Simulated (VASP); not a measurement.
# SiB2 (P4/mmm) in VASP: relaxation of cell and atoms with PBE

Aim: the relaxation of cell and atoms of SiB2 with PBE.

Program: VASP 6.6.1. These are calculated values, not measurements. Logs are shortened: lines on timing, memory, paths and dates and some standing lists are left out, and cuts for length are marked.

## (1) The cell of the first run

It takes space group P4/mmm (No. 123, tetragonal). The conventional cell has a = 2.421 Å, b = 2.421 Å, c = 4.626 Å, α = 90.00°, β = 90.00°, γ = 90.00°. Si (site symmetry 4/mmm) has 8 B at 2.12 Å and 4 Si at 2.42 Å within 2.8 Å. Within 2.8 Å of B (site symmetry 4mm) lie 4 Si at 2.12 Å and 6 B at 2.13 to 2.50 Å.

The cell was generated, and may not be a known phase.

## (2) Relaxation of cell and atoms, PBE

Contents of INCAR:

```
SYSTEM = SiB2
PREC     = Accurate       ! precision mode
ENCUT    = 500            ! plane-wave cutoff, eV
EDIFF    = 1E-7           ! SCF threshold, eV
ISMEAR   = 0              ! smearing method
SIGMA    = 0.2            ! smearing width, eV
LREAL    = .FALSE.        ! projectors in reciprocal space
LASPH    = .TRUE.         ! aspherical terms in the spheres
NELM     = 120            ! most SCF steps
ALGO     = Normal         ! electronic algorithm
ISIF     = 3              ! what is computed and relaxed
LWAVE    = .FALSE.        ! write WAVECAR
LCHARG   = .FALSE.        ! write CHGCAR
GGA      = PE             ! functional
IBRION   = 2              ! ionic algorithm
NSW      = 36             ! ionic steps
EDIFFG   = -0.08          ! ionic threshold
GGA_COMPAT= .FALSE.      
NELMIN   = 4
```

Contents of KPOINTS:

```
regular mesh
0
G
  8 8 4
  0 0 0
```

Contents of POSCAR:

```
SiB2
1.0
    2.4213626700      0.0000000000      0.0000000000
    0.0000000000      2.4213626700      0.0000000000
    0.0000000000      0.0000000000      4.6262098200
Si B
1 2
Direct
    0.0000000000      0.0000000000      0.0000000000
    0.5000000000      0.5000000000      0.2700000100
    0.5000000000      0.5000000000      0.7299999900
```

Potentials or basis: VASP PAW PBE potentials, release 64 (Si, B).

The run is started by

```
> cat potpaw_PBE.64/Si/POTCAR potpaw_PBE.64/B/POTCAR > POTCAR
> mpirun -np 1 vasp_std > vasp.out
```

OUTCAR:

```text
SYSTEM = SiB2
   PREC = Accurate
   ENCUT = 500
   EDIFF = 1E-7
   ISMEAR = 0
   LREAL = .FALSE.
   LASPH = .TRUE.
   NELM = 120
   ISIF = 3
   GGA = PE
   IBRION = 2
   NSW = 36
   EDIFFG = -0.08
   NELMIN = 4

 ion  position               nearest neighbor table
   1  0.000  0.000  0.000-   2 2.12   3 2.12   2 2.12   3 2.12   2 2.12   3 2.12   2 2.12   3 2.12

   2  0.500  0.500  0.270-   1 2.12   1 2.12   1 2.12   1 2.12   3 2.13
   3  0.500  0.500  0.730-   1 2.12   1 2.12   1 2.12   1 2.12   2 2.13

  LATTYP: Found a simple tetragonal cell.
 ALAT       =     2.4213626700
 C/A-ratio  =     1.9105811274

  Lattice vectors:

 A1 = (   2.4213626700,   0.0000000000,   0.0000000000)
 A2 = (   0.0000000000,   2.4213626700,   0.0000000000)
 A3 = (   0.0000000000,   0.0000000000,   4.6262098200)

Analysis of symmetry for initial positions (statically):
=====================================================================
 Subroutine PRICEL returns:
 Original cell was already a primitive cell.

 Routine SETGRP: Setting up the symmetry group for a
 simple tetragonal supercell.

 Subroutine GETGRP returns: Found 16 space group operations
 (whereof 16 operations were pure point group operations)
 out of a pool of 16 trial point group operations.

The static configuration has the point symmetry D_4h.

Analysis of symmetry for dynamics (positions and initial velocities):
=====================================================================
 Subroutine PRICEL returns:
 Original cell was already a primitive cell.

 Routine SETGRP: Setting up the symmetry group for a
 simple tetragonal supercell.

 Subroutine GETGRP returns: Found 16 space group operations
 (whereof 16 operations were pure point group operations)
 out of a pool of 16 trial point group operations.

The dynamic configuration has the point symmetry D_4h.

 Subroutine INISYM returns: Found 16 space group operations
 (whereof 16 operations are pure point group operations),
 and found     1 'primitive' translations

----------------------------------------------------------------------------------------

                                     Primitive cell

  volume of cell :      27.1235

  direct lattice vectors                    reciprocal lattice vectors
     2.421362670  0.000000000  0.000000000     0.412990591  0.000000000  0.000000000
     0.000000000  2.421362670  0.000000000     0.000000000  0.412990591  0.000000000
     0.000000000  0.000000000  4.626209820     0.000000000  0.000000000  0.216159673

  length of vectors
     2.421362670  2.421362670  4.626209820     0.412990591  0.412990591  0.216159673

  position of ions in fractional coordinates (direct lattice)
     0.000000000  0.000000000  0.000000000
     0.500000000  0.500000000  0.270000010
     0.500000000  0.500000000  0.729999990

  ion indices of the primitive-cell ions
   primitive index   ion index
                 1           1
                 2           2
                 3           3

----------------------------------------------------------------------------------------

 KPOINTS: regular mesh

Automatic generation of k-mesh.
 Grid dimensions read from file:
 generate k-points for:    8    8    4

 Generating k-lattice:

  Cartesian coordinates                     Fractional coordinates (reciprocal lattice)
     0.051623824  0.000000000  0.000000000     0.125000000  0.000000000  0.000000000
     0.000000000  0.051623824  0.000000000     0.000000000  0.125000000  0.000000000
     0.000000000  0.000000000  0.054039918     0.000000000  0.000000000  0.250000000

  Length of vectors
     0.051623824  0.051623824  0.054039918

  Shift w.r.t. Gamma in fractional coordinates (k-lattice)
     0.000000000  0.000000000  0.000000000

 Subroutine IBZKPT returns following result:
 ===========================================

 Found     45 irreducible k-points:

 Following reciprocal coordinates:
            Coordinates               Weight
  0.000000  0.000000  0.000000      1.000000
  0.125000  0.000000  0.000000      4.000000
  0.250000  0.000000  0.000000      4.000000
  0.375000  0.000000  0.000000      4.000000
  0.500000  0.000000  0.000000      2.000000
  0.125000  0.125000  0.000000      4.000000
[... 16 lines left out ...]
  0.375000  0.125000  0.250000     16.000000
  0.500000  0.125000  0.250000      8.000000
 [... further k-points ...]
   k-points           NKPTS =     45   k-points in BZ     NKDIM =     45   number of bands    NBANDS=      9
   number of dos      NEDOS =    301   number of ions     NIONS =      3
   total plane-waves  NPLWV =  11664
   dimension x,y,z NGX =    18 NGY =   18 NGZ =   36
   dimension x,y,z NGXF=    36 NGYF=   36 NGZF=   72
   ions per type =               1   2
   NGX,Y,Z   is equivalent  to a cutoff of  12.36, 12.36, 12.94 a.u.
   NGXF,Y,Z  is equivalent  to a cutoff of  24.72, 24.72, 25.87 a.u.
 SYSTEM =  SiB2
   PREC   = accura    normal or accurate (medium, high low for compatibility)
   ISTART =      0    job   : 0-new  1-cont  2-samecut
   ICHARG =      2    charge: 1-file 2-atom 10-const
   ISPIN  =      1    spin polarized calculation?
   LNONCOLLINEAR =      F non collinear calculations
   LSORBIT =      F    spin-orbit coupling
   LASPH  =      T    aspherical Exc in radial PAW
   ENCUT  =  500.0 eV  36.75 Ry    6.06 a.u.   4.41  4.41  8.43*2*pi/ulx,y,z
   NELM   =    120;   NELMIN=  4; NELMDL= -5     # of ELM steps
   EDIFF  = 0.1E-06   stopping-criterion for ELM
   LREAL  =      F    real-space projection
   EDIFFG = -.8E-01   stopping-criterion for IOM
   NSW    =     36    number of steps for IOM
   IBRION =      2    ionic relax: 0-MD 1-quasi-New 2-CG
   NFREE  =      1    steps in history (QN), initial steepest desc. (CG)
   ISIF   =      3    stress and relaxation
   ISYM   =      2    0-nonsym 1-usesym 2-fastsym
   POTIM  = 0.5000    time-step for ionic-motion
   TEBEG  =    0.0;   TEEND  =   0.0 temperature during run
   PSTRESS=    0.0 pullay stress
   NELECT =      10.0000    total number of electrons
   NUPDOWN=      -1.0000    fix difference up-down
   EMIN   =  10.00;   EMAX   =-10.00  energy-range for DOS
   EFERMI =   0.00;   METHOD = LEGACY
   ISMEAR =     0;   SIGMA  =   0.20  broadening in eV -4-tet -1-fermi 0-gaus
   EFERMI_NEDOS =   21; number of points for ismear=-14 and -15
   IALGO  =     38    algorithm
   IMIX   =      4    mixing-type and parameters
     AMIX     =   0.40;   BMIX     =  1.00
     AMIX_MAG =   1.60;   BMIX_MAG =  1.00
  volume/ion in A,a.u.               =       9.04        61.01
  Fermi-wavevector in a.u.,A,eV,Ry     =   1.173888  2.218326 18.748991  1.378012
  Thomas-Fermi vector in A             =   2.310293
   LORBIT       =      0    0 simple, 1 ext, 2 COOP (PROOUT), +10 PAW based schemes
   GGA     = PE    functional components
   LHFCALC =     F    Hartree Fock is set to
   AEXX    =    0.0000 exact exchange contribution
   IVDW    =     0    specifies the selected vdW correction
   LEPSILON=     F    determine dielectric tensor
   LRPA    =     F    only Hartree local field effects (RPA)
 conjugate gradient relaxation of ions
 non-spin polarized calculation
 Gauss-broadening in eV      SIGMA  =   0.20
  energy-cutoff  :      500.00
  volume of cell :       27.12
 maximum number of plane-waves:       713
 NGX is ok and might be reduce to    18

--------------------------------------- Ionic step        1  -------------------------------------------

 number of electron      10.0000000 magnetization

 Free energy of the ion-electron system (eV)
  ---------------------------------------------------
  ext. energy  EPLUGINS =         0.00000000
  ---------------------------------------------------
  free energy    TOTEN  =       -14.77180476 eV

  energy without entropy =      -14.74908547  energy(sigma->0) =      -14.76044512

------------------------ aborting loop because EDIFF is reached ----------------------------------------

  FORCE on cell =-STRESS in cart. coord.  units (eV):
  Direction    XX          YY          ZZ          XY          YZ          ZX
  --------------------------------------------------------------------------------------
  -------------------------------------------------------------------------------------
  Total        4.3645658      4.3645658     -3.1272970      0.0000000      0.0000000      0.0000000
  in kB      257.8140706    257.8140706   -184.7288372      0.0000000      0.0000000      0.0000000
  external PRESSURE =     110.2997680 kB  Pullay stress =       0.0000000 kB

 VOLUME and BASIS-vectors are now :
 -----------------------------------------------------------------------------
  energy-cutoff  :      500.00
  volume of cell :       27.12
      direct lattice vectors                 reciprocal lattice vectors
     2.421362670  0.000000000  0.000000000     0.412990591  0.000000000  0.000000000
     0.000000000  2.421362670  0.000000000     0.000000000  0.412990591  0.000000000
     0.000000000  0.000000000  4.626209820     0.000000000  0.000000000  0.216159673
[... 223 lines left out ...]
 POSITION                                       TOTAL-FORCE (eV/Angst)
 -----------------------------------------------------------------------------------
     -0.00000     -0.00000      4.36334         0.000000      0.000000      0.000000
      1.26446      1.26446      1.34560        -0.000000     -0.000000      0.202891
      1.26446      1.26446      3.01773         0.000000      0.000000     -0.202891
 -----------------------------------------------------------------------------------
    total drift:                                0.000000      0.000000      0.000000

  FREE ENERGIE OF THE ION-ELECTRON SYSTEM (eV)
  ---------------------------------------------------
  free  energy   TOTEN  =       -15.9208377991 eV

  energy  without entropy=      -15.9070017483  energy(sigma->0) =      -15.91391977

--------------------------------------- Ionic step        8  -------------------------------------------

 number of electron      10.0000000 magnetization

 Free energy of the ion-electron system (eV)
  ---------------------------------------------------
  ext. energy  EPLUGINS =         0.00000000
  ---------------------------------------------------
  free energy    TOTEN  =       -15.92456345 eV

  energy without entropy =      -15.90937961  energy(sigma->0) =      -15.91697153

 E-fermi :   8.6924     XC(G=0): -11.6461

 val. band max:        8.6806540013   @ k =   0.5000   0.0000   0.0000
 cond. band min:       8.6936208843   @ k =   0.1250   0.0000   0.2500
 fundamental gap:      0.0129668830
 Fermi energy:         8.6924020562

 k-point     1 :       0.0000    0.0000    0.0000
  band No.  band energies     occupation
      1      -7.0489      2.00000
      2      -0.0167      2.00000
      3       0.3360      2.00000
      4      10.9868      0.00000
      5      10.9868      0.00000
      6      14.8944      0.00000
      7      15.5530      0.00000
      8      15.5530      0.00000
      9      17.0440      0.00000

 k-point     2 :       0.1250    0.0000    0.0000
  band No.  band energies     occupation
      1      -6.7144      2.00000
      2       0.2839      2.00000
      3       0.6224      2.00000
      4       8.3358      1.98832
      5      11.2410      0.00000
      6      13.6990      0.00000
      7      15.3180      0.00000
      8      15.7982      0.00000
      9      16.8730      0.00000
[... 253 lines left out ...]
 k-point    24 :       0.5000    0.1250    0.2500
  band No.  band energies     occupation
      1      -1.4359      2.00000
      2      -0.8440      2.00000
      3       2.0514      2.00000
      4       3.3221      2.00000
      5       7.1383      2.00000
      6      11.4065      0.00000
      7      12.1494      0.00000
      8      15.1050      0.00000
      9      15.7348      0.00000

 [... further k-points ...]

------------------------ aborting loop because EDIFF is reached ----------------------------------------

  FORCE on cell =-STRESS in cart. coord.  units (eV):
  Direction    XX          YY          ZZ          XY          YZ          ZX
  --------------------------------------------------------------------------------------
  -------------------------------------------------------------------------------------
  Total       -0.0215772     -0.0215772      0.1180073      0.0000000     -0.0000000      0.0000000
  in kB       -1.2372544     -1.2372544      6.7666327      0.0000000     -0.0000000      0.0000000
  external PRESSURE =       1.4307080 kB  Pullay stress =       0.0000000 kB

 VOLUME and BASIS-vectors are now :
 -----------------------------------------------------------------------------
  energy-cutoff  :      500.00
  volume of cell :       27.94
      direct lattice vectors                 reciprocal lattice vectors
     2.522168652 -0.000000000  0.000000000     0.396484192 -0.000000000  0.000000000
    -0.000000000  2.522168652  0.000000000     0.000000000  0.396484192  0.000000000
    -0.000000000 -0.000000000  4.392365031    -0.000000000 -0.000000000  0.227667781

 POSITION                                       TOTAL-FORCE (eV/Angst)
 -----------------------------------------------------------------------------------
      0.00000      2.52217      0.00000        -0.000000      0.000000      0.000000
      1.26108      1.26108      1.36263        -0.000000     -0.000000      0.056968
      1.26108      1.26108      3.02974         0.000000      0.000000     -0.056968
 -----------------------------------------------------------------------------------
    total drift:                                0.000000      0.000000      0.000000

  FREE ENERGIE OF THE ION-ELECTRON SYSTEM (eV)
  ---------------------------------------------------
  free  energy   TOTEN  =       -15.9245634473 eV

  energy  without entropy=      -15.9093796099  energy(sigma->0) =      -15.91697153

 reached required accuracy - stopping structural energy minimisation
```

Wall time 37 s (1 thread of Intel Xeon 8481C, shared host); peak memory 0.14 GiB.

What came out:

```
Free energy                           : -15.9246 eV
Relaxed volume                        : 9.31 Å³/atom
Relaxed cell                          : a = 2.522 Å, b = 2.522 Å, c = 4.392 Å, α = 90.00°, β = 90.00°, γ = 90.00°
Space group after relaxing (to 0.1 Å) : P4/mmm (No. 123)
Energy gained by relaxing             : 384.3 meV/atom
Ionic steps                           : 8
Pressure after relaxing               : 0.1 GPa
Largest force after relaxing          : 0.057 eV/Å
Band gap on the k mesh                : zero (bands 5 and 6 overlap by 7.31 eV)
```

Forces on the atoms (eV/Å):
```
Si   0.000  0.000  0.000
B    0.000  0.000  0.057
B    0.000  0.000 -0.057
```

Stress tensor (GPa, compression positive):
```
-0.12  0.00  0.00
 0.00 -0.12  0.00
 0.00  0.00  0.68
```

Step by step:
| step | energy change (eV) | largest force (eV/Å) | pressure (GPa) | volume (Å³) |
| --- | --- | --- | --- | --- |
| 1 | 0.0000 | 3.3188 | 11.03 | 27.12 |
| 2 | -1.0997 | 0.6116 | -7.32 | 29.50 |
| 3 | -1.1013 | 0.4321 | -7.37 | 29.57 |
| 4 | -1.1074 | 1.0242 | 3.83 | 27.82 |
| 5 | -1.1320 | 0.2459 | -1.76 | 28.61 |
| 6 | -1.1490 | 0.2143 | 0.84 | 27.89 |
| 7 | -1.1490 | 0.2029 | 0.77 | 27.91 |
| 8 | -1.1528 | 0.0570 | 0.14 | 27.94 |

Final structure:
```
Si B
1.0
     2.52217    0.00000    0.00000
     0.00000    2.52217    0.00000
     0.00000    0.00000    4.39237
Si B
1 2
Cartesian
  0.0000 2.5222 0.0000
  1.2611 1.2611 1.3626
  1.2611 1.2611 3.0297
```

Caveat: the relaxation stopped at a loose force limit of 0.08 eV/Å, so its end isn't a converged minimum.
